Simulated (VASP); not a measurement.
Set up this calculation in VASP 6.6.1, as the native input.

```
Task                   : single point
Functional             : revPBE
Dispersion             : D4
Potentials or basis    : VASP PAW PBE potentials, release 64 (Zn, S)
Cutoff                 : 500 eV
k mesh                 : 8 × 8 × 4
Occupations            : gaussian, width 0.05 eV
Spin                   : no spin polarisation
Dipole correction      : no
Further INCAR settings : ALGO = Normal; EDIFF = 1e-06; NBANDS = 26
```

The structure of ZnS lies in POSCAR:

```
ZnS
1.0
    3.8068506044      0.0000000000      0.0000000000
   -1.9034253022      3.2968293318      0.0000000000
    0.0000000000      0.0000000000      6.2475893789
Zn S
2 2
Direct
    0.3333333333      0.6666666667      0.0054009070
    0.6666666667      0.3333333333      0.5054009070
    0.3333333333      0.6666666667      0.3795990930
    0.6666666667      0.3333333333      0.8795990930
```

The input as run:

INCAR

```
PREC = Accurate ; ENCUT = 500
EDIFF = 1E-6 ; ISMEAR = 0
SIGMA = 0.05 ; LREAL = False
LASPH = True ; NELM = 120
ALGO = Normal ; ISIF = 2
LWAVE = False ; LCHARG = False
GGA = RE ; IVDW = 13
NBANDS = 26 ; GGA_COMPAT = False
```

KPOINTS

```
regular mesh
0
Gamma
  8 8 4
```

Potentials or basis: VASP PAW PBE potentials, release 64 (Zn, S).

The run is started by

```bash
$ cat potpaw_PBE.64/Zn/POTCAR potpaw_PBE.64/S/POTCAR > POTCAR
$ mpirun -np 1 vasp_std > vasp.out
```

Results of the run:

* Pressure: -1.2 GPa
* Largest force: 0.008 eV/Å
* Band gap on the k mesh: 2.34 eV
* Dispersion energy per atom: -0.559 eV

Caveat: the PAW data sets were made with another functional, which shifts forces and pressure a little.

Wall time 86 s on 1 thread of Intel Xeon 8259CL, on a shared host, peak memory 0.21 GiB.
